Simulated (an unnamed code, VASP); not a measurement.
## CaZrN in VASP and in the unnamed code

File INCAR:

```
ALGO     = Normal         # electronic algorithm
EDIFF    = 1E-6           # SCF threshold, eV
ENCUT    = 600            # plane-wave cutoff, eV
GGA      = PE             # functional
GGA_COMPAT= F            
ISIF     = 2              # what is computed and relaxed
ISMEAR   = 0              # smearing method
ISPIN    = 2              # spin polarisation
LASPH    = T              # aspherical terms in the spheres
LCHARG   = T              # write CHGCAR
LELF     = T              # ELF
LMAXMIX  = 4              # l up to which the mixer works
LORBIT   = 11             # projections on sites
LREAL    = F              # projectors in reciprocal space
LVHAR    = T            
LWAVE    = F              # write WAVECAR
MAGMOM   = 0 0 1 1 0 0    # initial moments
NBANDS   = 40             # bands
NELM     = 200            # most SCF steps
PREC     = Accurate       # precision mode
SIGMA    = 0.1            # smearing width, eV
```

File KPOINTS:

```
k-points
0
Gamma
  6 6 4
```

POSCAR

```
CaZrN
1.0
    4.1696169600      0.0000000000      0.0000000000
   -2.0848084800      3.6109942100      0.0000000000
    0.0000000000      0.0000000000      6.6946347700
Ca Zr N
2 2 2
Direct
    0.6666666700      0.3333333300      0.7500000000
    0.3333333300      0.6666666700      0.2500000000
    0.0000000000      0.0000000000      0.5000000000
    0.0000000000      0.0000000000      0.0000000000
    0.6666666700      0.3333333300      0.2500000000
    0.3333333300      0.6666666700      0.7500000000
```

Input for the unnamed code:

```yaml
crystal:
  lattice:
    - [4.16961696, 0.0, 0.0]
    - [-2.08480848, 3.61099421, 0.0]
    - [0.0, 0.0, 6.69463477]
  atoms:
    - { symbol: Ca, position: [0.66666667, 0.33333333, 0.75] }
    - { symbol: Ca, position: [0.33333333, 0.66666667, 0.25] }
    - { symbol: Zr, position: [0.0, 0.0, 0.5], spin: 1.0 }
    - { symbol: Zr, position: [0.0, 0.0, 0.0], spin: 1.0 }
    - { symbol: "N", position: [0.66666667, 0.33333333, 0.25] }
    - { symbol: "N", position: [0.33333333, 0.66666667, 0.75] }
basis:
  ecutwfc: 420
kpoints:
  mp_grid: { grid: [6, 6, 4] }
hamiltonian:
  xc: pbe
scf:
  occupations: { method: gaussian, width: 0.1 }
  lower_state_search: "off"
output:
  forces: true
  stress: true
  eigenvalues: true
  populations: true
magnetization:
  spin_polarized: true
```

Change from the starting cell: species swapped into the ErCuSn type (P6_3/mmc, No. 194).

Alike in both runs: task single point; functional PBE; k mesh 6 × 6 × 4; occupations gaussian, width 0.1 eV; collinear spin.

|  | VASP | unnamed code |
| --- | --- | --- |
| version | VASP 6.6.1 | unnamed code |
| potentials or method | VASP PAW PBE potentials, release 64 (Ca_sv, Zr_sv, N) | scalar-relativistic, plane waves, PAW |
| plane-wave cutoff (eV) | 600 | 420 |
| valence electrons in the cell | 54 | 54 |

The unnamed code gave:

- gap on the k mesh at the Fermi level (eV): none
- pressure (GPa): 1.1
- traceless stress, the component that is largest in VASP (GPa): -1.65
- net moment per atom (μB): 0.65
- size of the moment on the site where the two differ most (μB): 0.17

Task: Estimate VASP's values.

Result: gap on the k mesh at the Fermi level (eV): none; pressure (GPa): 1.3; traceless stress, the component that is largest in VASP (GPa): -1.79; net moment per atom (μB): 0.65; size of the moment on the site where the two differ most (μB): 0.23.

Site moments also hang on the region over which each program counts them. A gap of «none» marks a metal or a gap that the smearing closes. With one functional, cell and mesh, what is left measures potentials, basis and numerics.

Time and hardware:

- unnamed code: 8.4 s of wall time on 1 thread of an Intel Xeon 6975P-C (Granite Rapids), started by `dft run input.yaml --threads 1 --pin off --max-ram 2560MiB --backend cpu --events-out ev --progress --plain --runs-dir out`.

Each time is that of a single run on a host shared with other jobs, which can slow it. A run may also have computed things that aren't shown. The unnamed code was a development build.
